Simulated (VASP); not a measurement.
# CuB16P16 (a cell with a defect) in VASP: a series of runs

CuB16P16 (a cell with a defect) is run at these levels: PBE; tasks: single point.

Everything below comes from runs of VASP 6.6.1. Logs are shortened: lines on timing, memory, paths and dates and some standing lists are left out, and cuts for length are marked.

### Step 1. The cell of the first run

The cell holds a defect, 33 atoms: a = 7.878 Å, b = 7.878 Å, c = 7.878 Å, α = 109.47°, β = 109.47°, γ = 109.47°.

### Step 2. Single point, PBE

The input, INCAR:

```
SYSTEM = CuB16P16
PREC = Accurate
ENCUT = 520
EDIFF = 1E-6
ISMEAR = -1
SIGMA = 0.01
LREAL = Auto
LASPH = .True.
NELM = 120
ALGO = Normal
ISIF = 2
LWAVE = .False.
LCHARG = .False.
GGA = PE
NBANDS = 92
NELECT = 138.0
GGA_COMPAT = .False.
```

The input, KPOINTS:

```
Automatic mesh
0
Gamma
  1 1 1
  0 0 0
```

The input, POSCAR:

```
CuB16P16
1.0
   -4.5480984000      4.5480984000     -4.5480984000
    4.5480984000      4.5480984000      4.5480984000
    4.5480984000     -4.5480984000     -4.5480984000
B P Cu
16 16 1
Direct
    0.0000668411      0.0009090612     -0.0011992924
   -0.0116780675      0.2376796641      0.7314625163
   -0.0004297400      0.5006642996      0.4985463815
    0.0111353132      0.7490842766      0.2428857960
    0.2465830555     -0.0044138227      0.7462986069
    0.2528153305      0.2479344994      0.4994312568
    0.2435565158      0.4922743096      0.2502498627
    0.2364788326      0.7492706182     -0.0078926393
    0.4998081176      0.0038866793      0.5050421732
    0.4997569973      0.2619839975      0.2428588616
    0.4997015896      0.4849192577     -0.0086720859
    0.4997490819      0.7489803871      0.7434149842
    0.7631687344      0.0126175810      0.2554114704
    0.7530812218      0.2488107997     -0.0003950002
    0.7468233317      0.4949836837      0.7464179975
    0.7561149073      0.7485225034      0.5065923816
   -0.0001075175     -0.0005103232      0.7495053317
    0.0043601739      0.2526034837      0.4953131621
   -0.0002004134      0.4994488466      0.2494409532
   -0.0047179058      0.7480445014     -0.0092244046
    0.2498700336     -0.0021349582      0.4993782676
    0.2495311007      0.2481106170      0.2495762845
    0.2223090644      0.4696670591     -0.0116093574
    0.2497206305      0.7481246448      0.7450169724
    0.4998098766      0.0288851490      0.2660929676
    0.4998225192      0.2441358789     -0.0094100866
    0.4998087772      0.4993316547      0.7451518639
    0.4998246080      0.7479348952      0.4920161798
    0.7498496514     -0.0018761687     -0.0049836213
    0.7496948615      0.2478613919      0.7493705501
    0.7500439085      0.4983117780      0.4997850310
    0.7772894711      0.7472909997      0.2660052386
    0.4998479145      0.7501128384      0.1164525156
```

Potentials or basis: VASP PAW PBE potentials, release 64 (B, P, Cu).

Run with:

```bash
$ cat potpaw_PBE.64/B/POTCAR potpaw_PBE.64/P/POTCAR potpaw_PBE.64/Cu/POTCAR > POTCAR
$ mpirun -np 1 vasp_gam > vasp.out
```

OUTCAR:

```text
SYSTEM = CuB16P16
   PREC = Accurate
   ENCUT = 520
   EDIFF = 1E-6
   ISMEAR = -1
   LREAL = Auto
   LASPH = .True.
   NELM = 120
   ISIF = 2
   GGA = PE
   NELECT = 138.0

 ion  position               nearest neighbor table
   1  0.000  0.001  0.999-  29 1.95  20 1.96  17 1.96  22 1.96
   2  0.988  0.238  0.731-  23 1.91  18 1.94  30 1.96  17 1.96
   3  1.000  0.501  0.499-  24 1.95  18 1.96  19 1.96  31 1.96
   4  0.011  0.749  0.243-  32 1.91  20 1.94  21 1.96  19 1.96
   5  0.247  0.996  0.746-  24 1.95  21 1.96  26 1.96  17 1.96
   6  0.253  0.248  0.499-  27 1.95  18 1.96  22 1.96  21 1.96
   7  0.244  0.492  0.250-  19 1.94  22 1.94  23 1.95  28 1.98
   8  0.236  0.749  0.992-  20 1.89  33 1.97  24 1.98  25 2.15  23 2.16
   9  0.500  0.004  0.505-  21 1.94  30 1.94  25 1.96  28 1.98
  10  0.500  0.262  0.243-  25 1.91  26 1.95  22 1.96  31 1.96
  11  0.500  0.485  0.991-  26 1.90  27 1.98  33 1.99  23 2.14  32 2.14
  12  0.500  0.749  0.743-  27 1.97  24 1.97  29 1.97  28 1.98
  13  0.763  0.013  0.255-  18 1.89  33 1.97  29 1.98  25 2.15  32 2.16
  14  0.753  0.249  1.000-  29 1.95  26 1.96  30 1.96  19 1.96
  15  0.747  0.495  0.746-  27 1.95  20 1.96  31 1.96  30 1.96
  16  0.756  0.749  0.507-  17 1.94  31 1.94  32 1.95  28 1.98
  17  1.000  0.999  0.750-  16 1.94   2 1.96   1 1.96   5 1.96
  18  0.004  0.253  0.495-  13 1.89   2 1.94   3 1.96   6 1.96
  19  1.000  0.499  0.249-   7 1.94   4 1.96   3 1.96  14 1.96
  20  0.995  0.748  0.991-   8 1.89   4 1.94   1 1.96  15 1.96
  21  0.250  0.998  0.499-   9 1.94   4 1.96   5 1.96   6 1.96
  22  0.250  0.248  0.250-   7 1.94  10 1.96   6 1.96   1 1.96
  23  0.222  0.470  0.988-   2 1.91   7 1.95  33 2.12  11 2.14   8 2.16
  24  0.250  0.748  0.745-   3 1.95   5 1.95  12 1.97   8 1.98
  25  0.500  0.029  0.266-  10 1.91   9 1.96  33 2.12   8 2.15  13 2.15
  26  0.500  0.244  0.991-  11 1.90  10 1.95   5 1.96  14 1.96
  27  0.500  0.499  0.745-   6 1.95  15 1.95  12 1.97  11 1.98
  28  0.500  0.748  0.492-  12 1.98   7 1.98  16 1.98   9 1.98
  29  0.750  0.998  0.995-   1 1.95  14 1.95  12 1.97  13 1.98
  30  0.750  0.248  0.749-   9 1.94   2 1.96  14 1.96  15 1.96
  31  0.750  0.498  0.500-  16 1.94  10 1.96  15 1.96   3 1.96
  32  0.777  0.747  0.266-   4 1.91  16 1.95  33 2.12  11 2.14  13 2.16
  33  0.500  0.750  0.116-  13 1.97   8 1.97  11 1.99  25 2.12  32 2.12  23 2.12

  LATTYP: Found a body centered cubic cell.
 ALAT       =     9.0961968000

  Lattice vectors:

 A1 = (  -4.5480984000,   4.5480984000,  -4.5480984000)
 A2 = (   4.5480984000,   4.5480984000,   4.5480984000)
 A3 = (   4.5480984000,  -4.5480984000,  -4.5480984000)

Analysis of symmetry for initial positions (statically):
=====================================================================
 Subroutine PRICEL returns:
 Original cell was already a primitive cell.

 Routine SETGRP: Setting up the symmetry group for a
 body centered cubic supercell.

 Subroutine GETGRP returns: Found  1 space group operations
 (whereof  1 operations were pure point group operations)
 out of a pool of 48 trial point group operations.

The static configuration has the point symmetry C_1 .

Analysis of symmetry for dynamics (positions and initial velocities):
=====================================================================
 Subroutine PRICEL returns:
 Original cell was already a primitive cell.

 Routine SETGRP: Setting up the symmetry group for a
 body centered cubic supercell.

 Subroutine GETGRP returns: Found  1 space group operations
 (whereof  1 operations were pure point group operations)
 out of a pool of 48 trial point group operations.

The dynamic configuration has the point symmetry C_1 .

 Subroutine INISYM returns: Found  1 space group operations
 (whereof  1 operations are pure point group operations),
 and found     1 'primitive' translations

----------------------------------------------------------------------------------------

                                     Primitive cell

  volume of cell :     376.3133

  direct lattice vectors                    reciprocal lattice vectors
    -4.548098400  4.548098400 -4.548098400     0.000000000  0.109936056 -0.109936056
     4.548098400  4.548098400  4.548098400     0.109936056  0.109936056  0.000000000
     4.548098400 -4.548098400 -4.548098400     0.109936056  0.000000000 -0.109936056

  length of vectors
     7.877537507  7.877537507  7.877537507     0.155473061  0.155473061  0.155473061

  position of ions in fractional coordinates (direct lattice)
     0.000066841  0.000909061  0.998800708
     0.988321932  0.237679664  0.731462516
     0.999570260  0.500664300  0.498546381
     0.011135313  0.749084277  0.242885796
     0.246583055  0.995586177  0.746298607
     0.252815330  0.247934499  0.499431257
[... 25 lines left out ...]
     0.777289471  0.747291000  0.266005239
     0.499847915  0.750112838  0.116452516

  ion indices of the primitive-cell ions
   primitive index   ion index
                 1           1
                 2           2
                 3           3
                 4           4
                 5           5
                 6           6
[... 25 lines left out ...]
                32          32
                33          33

----------------------------------------------------------------------------------------

 KPOINTS: Automatic mesh

Automatic generation of k-mesh.
 Grid dimensions read from file:
 generate k-points for:    1    1    1

 Generating k-lattice:

  Cartesian coordinates                     Fractional coordinates (reciprocal lattice)
     0.000000000  0.109936056 -0.109936056     1.000000000  0.000000000  0.000000000
     0.109936056  0.109936056  0.000000000     0.000000000  1.000000000  0.000000000
     0.109936056  0.000000000 -0.109936056     0.000000000  0.000000000  1.000000000

  Length of vectors
     0.155473061  0.155473061  0.155473061

  Shift w.r.t. Gamma in fractional coordinates (k-lattice)
     0.000000000  0.000000000  0.000000000

 Subroutine IBZKPT returns following result:
 ===========================================

 Found      1 irreducible k-points:

 Following reciprocal coordinates:
            Coordinates               Weight
  0.000000  0.000000  0.000000      1.000000
   k-points           NKPTS =      1   k-points in BZ     NKDIM =      1   number of bands    NBANDS=     92
   number of dos      NEDOS =    301   number of ions     NIONS =     33
   total plane-waves  NPLWV = 216000
   dimension x,y,z NGX =    60 NGY =   60 NGZ =   60
   dimension x,y,z NGXF=   120 NGYF=  120 NGZF=  120
   ions per type =              16  16   1
   NGX,Y,Z   is equivalent  to a cutoff of  12.66, 12.66, 12.66 a.u.
   NGXF,Y,Z  is equivalent  to a cutoff of  25.32, 25.32, 25.32 a.u.
 SYSTEM =  CuB16P16
   PREC   = accura    normal or accurate (medium, high low for compatibility)
   ISTART =      0    job   : 0-new  1-cont  2-samecut
   ICHARG =      2    charge: 1-file 2-atom 10-const
   ISPIN  =      1    spin polarized calculation?
   LNONCOLLINEAR =      F non collinear calculations
   LSORBIT =      F    spin-orbit coupling
   LASPH  =      T    aspherical Exc in radial PAW
   ENCUT  =  520.0 eV  38.22 Ry    6.18 a.u.  14.65 14.65 14.65*2*pi/ulx,y,z
   NELM   =    120;   NELMIN=  2; NELMDL= -5     # of ELM steps
   EDIFF  = 0.1E-05   stopping-criterion for ELM
   LREAL  =      T    real-space projection
   EDIFFG = 0.1E-04   stopping-criterion for IOM
   NSW    =      0    number of steps for IOM
   IBRION =     -1    ionic relax: 0-MD 1-quasi-New 2-CG
   NFREE  =      0    steps in history (QN), initial steepest desc. (CG)
   ISIF   =      2    stress and relaxation
   ISYM   =      2    0-nonsym 1-usesym 2-fastsym
   POTIM  = 0.5000    time-step for ionic-motion
   TEBEG  =    0.0;   TEEND  =   0.0 temperature during run
   PSTRESS=    0.0 pullay stress
   NELECT =     138.0000    total number of electrons
   NUPDOWN=      -1.0000    fix difference up-down
   EMIN   =  10.00;   EMAX   =-10.00  energy-range for DOS
   EFERMI =   0.00;   METHOD = LEGACY
   ISMEAR =    -1;   SIGMA  =   0.01  broadening in eV -4-tet -1-fermi 0-gaus
   EFERMI_NEDOS =   21; number of points for ismear=-14 and -15
   IALGO  =     38    algorithm
   IMIX   =      4    mixing-type and parameters
     AMIX     =   0.40;   BMIX     =  1.00
     AMIX_MAG =   1.60;   BMIX_MAG =  1.00
  volume/ion in A,a.u.               =      11.40        76.95
  Fermi-wavevector in a.u.,A,eV,Ry     =   1.171794  2.214370 18.682182  1.373102
  Thomas-Fermi vector in A             =   2.308233
   LORBIT       =      0    0 simple, 1 ext, 2 COOP (PROOUT), +10 PAW based schemes
   GGA     = PE    functional components
   LHFCALC =     F    Hartree Fock is set to
   AEXX    =    0.0000 exact exchange contribution
   IVDW    =     0    specifies the selected vdW correction
   LEPSILON=     F    determine dielectric tensor
   LRPA    =     F    only Hartree local field effects (RPA)
 non-spin polarized calculation
  energy-cutoff  :      520.00
  volume of cell :      376.31
 maximum number of plane-waves:      5075
 NGX is ok and might be reduce to    60
   NGX = 29   NGY = 29   NGZ = 29

 number of electron     137.9999993 magnetization

 Free energy of the ion-electron system (eV)
  ---------------------------------------------------
  ext. energy  EPLUGINS =         0.00000000
  ---------------------------------------------------
  free energy    TOTEN  =      -209.10468755 eV

  energy without entropy =     -209.10468755  energy(sigma->0) =     -209.10468755

 E-fermi :   8.2273     XC(G=0): -11.0171

 val. band max:        7.9646302465   @ k =   0.0000   0.0000   0.0000
 cond. band min:       8.7679987427   @ k =   0.0000   0.0000   0.0000
 fundamental gap:      0.8033684962
 Fermi energy:         8.2273007069

 k-point     1 :       0.0000    0.0000    0.0000
  band No.  band energies     occupation
      1      -7.8109      2.00000
      2      -5.2696      2.00000
      3      -5.2570      2.00000
      4      -5.1424      2.00000
      5      -4.9760      2.00000
      6      -4.9717      2.00000
[... 73 lines left out ...]
     80      11.3151      0.00000
     81      11.3331      0.00000
 [bands above 81 left out]

------------------------ aborting loop because EDIFF is reached ----------------------------------------

  FORCE on cell =-STRESS in cart. coord.  units (eV):
  Direction    XX          YY          ZZ          XY          YZ          ZX
  --------------------------------------------------------------------------------------
  -------------------------------------------------------------------------------------
  Total        6.4634807      6.6396789      6.6549417      1.9478758     -1.7293996      1.9451414
  in kB       27.5186731     28.2688481     28.3338304      8.2932031     -7.3630271      8.2815610
  external PRESSURE =      28.0404506 kB  Pullay stress =       0.0000000 kB

 VOLUME and BASIS-vectors are now :
 -----------------------------------------------------------------------------
  energy-cutoff  :      520.00
  volume of cell :      376.31
      direct lattice vectors                 reciprocal lattice vectors
    -4.548098400  4.548098400 -4.548098400     0.000000000  0.109936056 -0.109936056
     4.548098400  4.548098400  4.548098400     0.109936056  0.109936056  0.000000000
     4.548098400 -4.548098400 -4.548098400     0.109936056  0.000000000 -0.109936056

 POSITION                                       TOTAL-FORCE (eV/Angst)
 -----------------------------------------------------------------------------------
      4.54647     -4.53821     -4.53881         0.044048     -0.007015     -0.015394
     -0.08723      2.24921     -6.74076         0.010982      0.001337     -0.020882
     -0.00164      4.55578     -4.53651         0.044151     -0.014997     -0.006525
      4.46093      2.35288      2.25160         0.009825     -0.016857      0.000170
      6.80078      2.25527      0.01230         0.022410     -0.023091     -0.010576
      2.24926      0.00600     -2.29366         0.013739     -0.013138     -0.021893
[... 25 lines left out ...]
      1.07338      5.72412     -1.34625         0.071710     -0.063062     -0.084270
      1.66787      5.15531      0.60859        -0.718983      0.593038      0.603761
 -----------------------------------------------------------------------------------
    total drift:                               -0.017631     -0.011739     -0.004825

  FREE ENERGIE OF THE ION-ELECTRON SYSTEM (eV)
  ---------------------------------------------------
  free  energy   TOTEN  =      -209.1046875508 eV

  energy  without entropy=     -209.1046875508  energy(sigma->0) =     -209.10468755
```

Wall time 3.4 min (1 thread of Intel Xeon 8481C, shared host); peak memory 0.46 GiB.

Results:

| Item | Value |
| --- | --- |
| Free energy | -209.1047 eV |
| Largest force | 1.110 eV/Å |

Forces on the atoms (eV/Å):
```
B    0.044 -0.007 -0.015
B    0.011  0.001 -0.021
B    0.044 -0.015 -0.007
B    0.010 -0.017  0.000
B    0.022 -0.023 -0.011
B    0.014 -0.013 -0.022
B    0.045 -0.027 -0.037
B    0.067 -0.057  0.035
B    0.050 -0.044 -0.044
B   -0.030 -0.039 -0.040
B   -0.002 -0.055 -0.058
B   -0.047  0.043  0.041
B    0.071  0.039 -0.057
B    0.021 -0.009 -0.020
B    0.013 -0.023 -0.014
B    0.047 -0.037 -0.026
P    0.029 -0.017 -0.017
P    0.033  0.018 -0.021
P    0.031 -0.024 -0.014
P    0.035 -0.022  0.021
P    0.023 -0.037  0.003
P    0.003 -0.011 -0.040
P    0.077 -0.077 -0.065
P    0.003  0.002  0.011
P    0.068 -0.105 -0.107
P   -0.003 -0.025 -0.025
P   -0.008 -0.008 -0.007
P   -0.047  0.083  0.082
P    0.005  0.011  0.001
P    0.019  0.002 -0.037
P    0.002 -0.039 -0.010
P    0.072 -0.063 -0.084
Cu  -0.719  0.593  0.604
```

Levels at points of the mesh, in eV from the Fermi level:
```csv
k point,band 66,band 67,band 68,band 69,band 70,band 71,band 72,band 73
"(0.00, 0.00, 0.00)",-2.05,-0.61,-0.29,-0.26,0.54,0.79,0.81,0.82
```

Caveat: the k points lie up to 0.98 Å⁻¹ apart, too coarse for converged energies, forces and pressures; the cell carries a net charge on a neutralising background, which shifts energy and pressure; the cell is charged against a uniform background, so pressure and absolute levels hang on convention.

(Continued in part 2 of 2.)
